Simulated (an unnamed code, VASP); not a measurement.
# One calculation of NiC, two programs

```
CELL_PARAMETERS angstrom
4.71118 0.00000 0.00000
0.00000 4.71118 0.00000
0.00000 0.00000 2.35559
ATOMIC_POSITIONS crystal
Ni 0.99797 0.98912 0.03055
Ni 0.99700 0.50239 0.00874
Ni 0.49836 0.99593 0.02912
Ni 0.50859 0.51054 0.00483
C 0.25859 0.25021 0.52971
C 0.24859 0.75512 0.51405
C 0.74581 0.25274 0.51957
C 0.75033 0.74356 0.52367
```

Alike in both runs: task single point; functional PBE; k mesh 1 × 1 × 1; collinear spin.

|  | VASP | unnamed code |
| --- | --- | --- |
| version | VASP 6.6.1 | unnamed-code development build ahead of 0.2.0 |
| potentials or method | VASP PAW PBE potentials, release 64 (Ni, C) | PAW (an earlier, plane waves, scalar-relativistic |
| plane-wave cutoff (eV) | 600 | 920 |
| occupations | fermi-dirac, width 0.1 eV | fermi-dirac |

```csv
,VASP,unnamed code,unnamed code less VASP
net moment per atom (μB),0.00,0.26,+0.257
size of the moment on the site where the two differ most (μB),0.00,0.57,+0.569
```

The net moments are unlike, so the other rows may belong to different states. Site moments also hang on the region over which each program counts them. The unnamed code's warnings: seeded moment not kept, stability check not made.

The k mesh is coarse, so the values compare programs but aren't converged.
